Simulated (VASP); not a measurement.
# ZrTa2C2 (P-3m1) in VASP: single point with r2SCAN

Aim: the single point of ZrTa2C2 with r2SCAN.

Everything below comes from runs of VASP 6.6.1. Logs are shortened: lines on timing, memory, paths and dates and some standing lists are left out, and cuts for length are marked.

### Step 1. The cell of the first run

It takes space group P-3m1 (No. 164, trigonal). The conventional cell has a = 3.208 Å, b = 3.208 Å, c = 7.700 Å, α = 90.00°, β = 90.00°, γ = 120.00°. Within 3.3 Å of Zr (site symmetry -3m) lie 6 C at 2.35 Å and 6 Ta at 3.17 Å and 6 Zr at 3.21 Å. Ta (site symmetry 3m) has 3 C at 2.16 Å within 2.9 Å. Within 2.9 Å of C (site symmetry 3m) lie 3 Ta at 2.16 Å and 3 Zr at 2.35 Å.

### Step 2. Single point, r2SCAN

POSCAR reads:

```
ZrTa2C2
1.0
    3.2076393743      0.0000000000      0.0000000000
   -1.6038196872      2.7778971844      0.0000000000
    0.0000000000      0.0000000000      7.7004607709
Zr Ta C
1 2 2
Direct
    0.0000000000      0.0000000000      0.0000000000
    0.3333333333      0.6666666667      0.3334491846
    0.6666666667      0.3333333333      0.6665508154
    0.3333333333      0.6666666667      0.8111561241
    0.6666666667      0.3333333333      0.1888438759
```

INCAR.step1 reads:

```
PREC = Accurate ; ENCUT = 660
ISMEAR = 0 ; SIGMA = 0.1
LREAL = False ; LASPH = True
NELM = 120 ; NBANDS = 29
GGA = PE ; ALGO = Normal
EDIFF = 1E-5 ; LWAVE = True
LCHARG = False ; GGA_COMPAT = False
```

INCAR.step2 reads:

```
PREC = Accurate ; ENCUT = 660
EDIFF = 1E-6 ; ISMEAR = 0
SIGMA = 0.1 ; LREAL = False
LASPH = True ; NELM = 120
ALGO = Normal ; ISIF = 2
LWAVE = False ; LCHARG = False
METAGGA = R2SCAN ; LMIXTAU = True
NBANDS = 29 ; ISTART = 1
GGA_COMPAT = False
```

KPOINTS reads:

```
Automatic mesh
0
Gamma
  12 12 6
```

Potentials or basis: VASP PAW PBE potentials, release 64 (Zr_sv, Ta_pv, C).

Started as:

```console
cat potpaw_PBE.64/Zr_sv/POTCAR potpaw_PBE.64/Ta_pv/POTCAR potpaw_PBE.64/C/POTCAR > POTCAR
cp INCAR.step1 INCAR
mpirun -np 1 vasp_std > vasp.out
cp INCAR.step2 INCAR
mpirun -np 1 vasp_std > vasp.out
```

OUTCAR:

```text
PREC = Accurate
   ENCUT = 660
   EDIFF = 1E-6
   ISMEAR = 0
   LREAL = False
   LASPH = True
   NELM = 120
   ISIF = 2
   METAGGA = R2SCAN
   ISTART = 1

 ion  position               nearest neighbor table
   1  0.000  0.000  0.000-   4 2.35   5 2.35   5 2.35   4 2.35   5 2.35   4 2.35   2 3.17   3 3.17
                             2 3.17   3 3.17   3 3.17   2 3.17
   2  0.333  0.667  0.333-   5 2.16   5 2.16   5 2.16   3 3.16   3 3.16   3 3.16   1 3.17   1 3.17
                             1 3.17
   3  0.667  0.333  0.667-   4 2.16   4 2.16   4 2.16   2 3.16   2 3.16   2 3.16   1 3.17   1 3.17
                             1 3.17
   4  0.333  0.667  0.811-   3 2.16   3 2.16   3 2.16   1 2.35   1 2.35   1 2.35
   5  0.667  0.333  0.189-   2 2.16   2 2.16   2 2.16   1 2.35   1 2.35   1 2.35

  LATTYP: Found a hexagonal cell.
 ALAT       =     3.2076393743
 C/A-ratio  =     2.4006628777

  Lattice vectors:

 A1 = (   3.2076393743,   0.0000000000,   0.0000000000)
 A2 = (  -1.6038196872,   2.7778971844,   0.0000000000)
 A3 = (   0.0000000000,   0.0000000000,   7.7004607709)

Analysis of symmetry for initial positions (statically):
=====================================================================
 Subroutine PRICEL returns:
 Original cell was already a primitive cell.

 Routine SETGRP: Setting up the symmetry group for a
 hexagonal supercell.

 Subroutine GETGRP returns: Found 12 space group operations
 (whereof 12 operations were pure point group operations)
 out of a pool of 24 trial point group operations.

The static configuration has the point symmetry D_3d.

Analysis of symmetry for dynamics (positions and initial velocities):
=====================================================================
 Subroutine PRICEL returns:
 Original cell was already a primitive cell.

 Routine SETGRP: Setting up the symmetry group for a
 hexagonal supercell.

 Subroutine GETGRP returns: Found 12 space group operations
 (whereof 12 operations were pure point group operations)
 out of a pool of 24 trial point group operations.

The dynamic configuration has the point symmetry D_3d.

 Subroutine INISYM returns: Found 12 space group operations
 (whereof 12 operations are pure point group operations),
 and found     1 'primitive' translations
[... 97 lines left out ...]
   LSORBIT =      F    spin-orbit coupling
   LASPH  =      T    aspherical Exc in radial PAW
   ENCUT  =  660.0 eV  48.51 Ry    6.96 a.u.   6.72  6.72 16.13*2*pi/ulx,y,z
   NELM   =    120;   NELMIN=  2; NELMDL=  0     # of ELM steps
   EDIFF  = 0.1E-05   stopping-criterion for ELM
   LREAL  =      F    real-space projection
   EDIFFG = 0.1E-04   stopping-criterion for IOM
   NSW    =      0    number of steps for IOM
   IBRION =     -1    ionic relax: 0-MD 1-quasi-New 2-CG
   NFREE  =      0    steps in history (QN), initial steepest desc. (CG)
   ISIF   =      2    stress and relaxation
   ISYM   =      2    0-nonsym 1-usesym 2-fastsym
   POTIM  = 0.5000    time-step for ionic-motion
   TEBEG  =    0.0;   TEEND  =   0.0 temperature during run
   PSTRESS=    0.0 pullay stress
   NELECT =      42.0000    total number of electrons
   NUPDOWN=      -1.0000    fix difference up-down
   EMIN   =  10.00;   EMAX   =-10.00  energy-range for DOS
   EFERMI =   0.00;   METHOD = LEGACY
   ISMEAR =     0;   SIGMA  =   0.10  broadening in eV -4-tet -1-fermi 0-gaus
   EFERMI_NEDOS =   21; number of points for ismear=-14 and -15
   IALGO  =     38    algorithm
   IMIX   =      4    mixing-type and parameters
     AMIX     =   0.40;   BMIX     =  1.00
     AMIX_MAG =   1.60;   BMIX_MAG =  1.00
  volume/ion in A,a.u.               =      13.72        92.61
  Fermi-wavevector in a.u.,A,eV,Ry     =   1.390012  2.626741 26.288259  1.932133
  Thomas-Fermi vector in A             =   2.513988
   LORBIT       =      0    0 simple, 1 ext, 2 COOP (PROOUT), +10 PAW based schemes
   METAGGA = R2SCAN    functional components
   LHFCALC =     F    Hartree Fock is set to
   AEXX    =    0.0000 exact exchange contribution
   IVDW    =     0    specifies the selected vdW correction
   LEPSILON=     F    determine dielectric tensor
   LRPA    =     F    only Hartree local field effects (RPA)
 non-spin polarized calculation
 Gauss-broadening in eV      SIGMA  =   0.10
  energy-cutoff  :      660.00
  volume of cell :       68.61
 maximum number of plane-waves:      2678
 NGX is ok and might be reduce to    28

 number of electron      42.0000001 magnetization

 Free energy of the ion-electron system (eV)
  ---------------------------------------------------
  ext. energy  EPLUGINS =         0.00000000
  ---------------------------------------------------
  free energy    TOTEN  =      -143.37790910 eV

  energy without entropy =     -143.36759557  energy(sigma->0) =     -143.37275233

 E-fermi :   7.7357     XC(G=0): -13.3951

 val. band max:        7.7183274416   @ k =   0.0000   0.0833   0.1667
 cond. band min:       7.7416234590   @ k =   0.1667  -0.0000   0.1667
 fundamental gap:      0.0232960174
 Fermi energy:         7.7357054158

 k-point     1 :       0.0000    0.0000    0.0000
  band No.  band energies     occupation
      1     -42.5132      2.00000
      2     -28.0843      2.00000
      3     -27.8142      2.00000
      4     -27.8142      2.00000
      5     -27.8106      2.00000
      6     -27.7725      2.00000
[... 757 lines left out ...]
     28      11.5581      0.00000
     29      12.1931      0.00000

 [... further k-points ...]

------------------------ aborting loop because EDIFF is reached ----------------------------------------

  FORCE on cell =-STRESS in cart. coord.  units (eV):
  Direction    XX          YY          ZZ          XY          YZ          ZX
  --------------------------------------------------------------------------------------
  -------------------------------------------------------------------------------------
  Total       -0.5379950     -0.5379950     -0.4081813      0.0000000      0.0000000     -0.0000000
  in kB      -12.5623360    -12.5623360     -9.5311482      0.0000000      0.0000000     -0.0000000
  external PRESSURE =     -11.5519400 kB  Pullay stress =       0.0000000 kB

 VOLUME and BASIS-vectors are now :
 -----------------------------------------------------------------------------
  energy-cutoff  :      660.00
  volume of cell :       68.61
      direct lattice vectors                 reciprocal lattice vectors
     3.207639374  0.000000000  0.000000000     0.311755744  0.179992263  0.000000000
    -1.603819687  2.777897184  0.000000000     0.000000000  0.359984526  0.000000000
     0.000000000  0.000000000  7.700460771     0.000000000  0.000000000  0.129862359

 POSITION                                       TOTAL-FORCE (eV/Angst)
 -----------------------------------------------------------------------------------
      0.00000      0.00000      0.00000        -0.000000      0.000000      0.000000
     -0.00000      1.85193      2.56771         0.000000      0.000000     -0.029202
      1.60382      0.92597      5.13275        -0.000000     -0.000000      0.029202
     -0.00000      1.85193      6.24628        -0.000000      0.000000     -0.089931
      1.60382      0.92597      1.45418         0.000000     -0.000000      0.089931
 -----------------------------------------------------------------------------------
    total drift:                                0.000000     -0.000000      0.000000

  FREE ENERGIE OF THE ION-ELECTRON SYSTEM (eV)
  ---------------------------------------------------
  free  energy   TOTEN  =      -143.3779090980 eV

  energy  without entropy=     -143.3675955706  energy(sigma->0) =     -143.37275233
```

Wall time 23 min (1 thread of Oxide Virtual Turin-like, shared host); peak memory 0.4 GiB.

Results:

```yaml
Free_energy: -143.3779 eV
Pressure: -1.2 GPa
Largest_force: 0.090 eV/Å
Band_gap_on_the_k_mesh: zero (bands 21 and 22 overlap by 0.77 eV)
```

Forces in eV/Å, atoms in the order of the input:
```
Zr   0.000  0.000  0.000
Ta   0.000  0.000 -0.029
Ta   0.000  0.000  0.029
C    0.000  0.000 -0.090
C    0.000  0.000  0.090
```

Stress tensor (GPa, compression positive):
```
-1.26  0.00  0.00
 0.00 -1.26  0.00
 0.00  0.00 -0.95
```

Caveat: the PAW data sets were made with another functional, which shifts forces and pressure a little; spin-orbit coupling is left out, which moves the levels of the heavy elements.

The gap in the log of VASP goes by the Fermi energy; the results here count the filled bands.